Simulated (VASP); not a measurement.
Runs of VASP 6.6.1 on TePb. The structure is that of space group Pm-3m (No. 221), or close to it. The cells are those of the table. 

```csv
task,level,potentials or basis,spin,cell,k mesh,cutoff (eV),smearing,grid for exact exchange (PRECFOCK),share of exact exchange,screening parameter,gap on the mesh (eV),pressure (GPa),relaxed volume (Å³/atom)
single point,B3LYP,"VASP PAW PBE potentials, release 64 (Pb_d, Te)",off,"a = 4.081 Å, 2 atoms",4 × 4 × 4,520,fermi-dirac 0.05 eV,Normal,0.2,-,none,0.2,-
single point,PBE,"VASP PAW PBE potentials, release 64 (Pb_d, Te)",off,"a = 4.002 Å, 2 atoms",5 × 5 × 5,500,fermi-dirac 0.04 eV,-,-,-,none,-0.5,-
single point,PBEsol-based screened hybrid with 25 % exact exchange,"VASP PAW PBE potentials, release 64 (Pb_d, Te)",off,"a = 3.943 Å, 2 atoms",4 × 4 × 4,520,fermi-dirac 0.05 eV,Normal,0.25,0.207 1/Å,none,(a),-
single point,LDA,"VASP PAW LDA potentials, release 64 (Pb_d, Te)",off,"a = 3.877 Å, 2 atoms",7 × 7 × 7,520,fermi-dirac 0.05 eV,-,-,-,none,0.0,-
relaxation of cell and atoms,RPBE,"VASP PAW PBE potentials, release 64 (Pb_d, Te)",off,"relaxed from a = 4.002 Å, 2 atoms",7 × 7 × 7,600,fermi-dirac 0.05 eV,-,-,-,none,0.0,33.30
single point,PBEsol,"VASP PAW PBE potentials, release 64 (Pb_d, Te)",off,"a = 3.914 Å, 2 atoms",7 × 7 × 7,520,fermi-dirac 0.05 eV,-,-,-,none,0.0,-
single point,r2SCAN0,"VASP PAW PBE potentials, release 64 (Pb_d, Te)","non-collinear, zero start, SOC","a = 4.002 Å, 2 atoms",4 × 4 × 4,520,fermi-dirac 0.05 eV,Normal,0.25,-,-,(b),-
relaxation of cell and atoms,PBEsol,"VASP PAW PBE potentials, release 64 (Pb_d, Te)",off,"relaxed from a = 4.002 Å, 2 atoms",7 × 7 × 7,600,fermi-dirac 0.05 eV,-,-,-,none,0.0,29.99
```

**Question.** Fill in the values left out.

**Answer.** (a) -0.2; (b) -0.7.

Caveats: some runs use coarse meshes; spin-orbit coupling is left out, which moves the levels of the heavy elements (at least some runs); the PAW data sets were made with another functional, which shifts forces and pressure a little (at least some runs); semilocal functionals underestimate gaps, and a narrow one can read as zero (at least some runs).

A k mesh can miss the band edges, and rows without SOC leave out spin-orbit coupling on Pb, Te.

A gap of «none» marks levels without a gap at the run's occupations.

Timing: 8 timed runs behind this (inputs of 2 atoms) took 8.9 s to 40 min of wall time each (median 17 s), on 1 to 2 MPI ranks of various AMD EPYC and Intel Xeon processors. Of these: PBEsol single point, 8.9 s on one MPI rank; PBE single point, 9.2 s on one MPI rank; LDA single point, 9.3 s on one MPI rank; PBEsol cell relaxation, 18 s on one MPI rank; B3LYP single point, 15 min on one MPI rank; r2SCAN0 single point with spin-orbit coupling, 40 min on 2 MPI ranks. Launch command of the longest: `mpirun -np 2 vasp_ncl > vasp.out`. Each time covers all that its run computed. The hosts were shared with other jobs.
